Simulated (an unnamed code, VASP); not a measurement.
## GaP: VASP beside the unnamed code

```xyz
2
Lattice="0.0000 2.6957 2.6957 2.6957 0.0000 2.6957 2.6957 2.6957 0.0000" Properties=species:S:1:pos:R:3 pbc="T T T"
Ga    0.0000    0.0000    0.0000
P     1.3479    1.3479    1.3479
```

Alike in both runs: functional LDA; k mesh 8 × 8 × 8; occupations fermi-dirac, width 0.02 eV; no spin polarisation.

The unnamed code relaxed the structure, and its values are those at the end. VASP's run is a single point on that final structure, the one shown.

|  | VASP | unnamed code |
| --- | --- | --- |
| version | VASP 6.6.1 | unnamed code |
| potentials or method | VASP PAW LDA potentials, release 64 (Ga_d, P), cutoff 520 eV | PAW plane waves |
| valence electrons in the cell | 18 | 18 |

VASP gave:

- gap on the k mesh at the Fermi level (eV): 1.43
- pressure (GPa): 0.1

**Question.** What did the unnamed code give for the same quantities?

**Answer.** gap on the k mesh at the Fermi level (eV): 1.43; pressure (GPa): 0.0.

LDA's correlation is that of Perdew and Zunger in VASP and of Perdew and Wang (1992) in the unnamed code.

How long it took:

|  | VASP | unnamed code |
| --- | --- | --- |
| wall time | not given | 5.7 s |
| run on | 1 core | 2 threads |
| processor | Intel Xeon 6975P-C (Granite Rapids) | Intel Xeon Platinum 8488C (Sapphire Rapids) |
| launch command | `mpirun -np 1 vasp_std > vasp.out` | `dft run input.yaml --threads 2 --pin off --max-ram 5632MiB --backend cpu --events-out ev --progress --plain --runs-dir out` |

Each time is that of a single run on a shared host, so it is rough. The unnamed code's time covers its whole relaxation, of 5 steps. The unnamed code was a development build. These times show the scale of the cost.
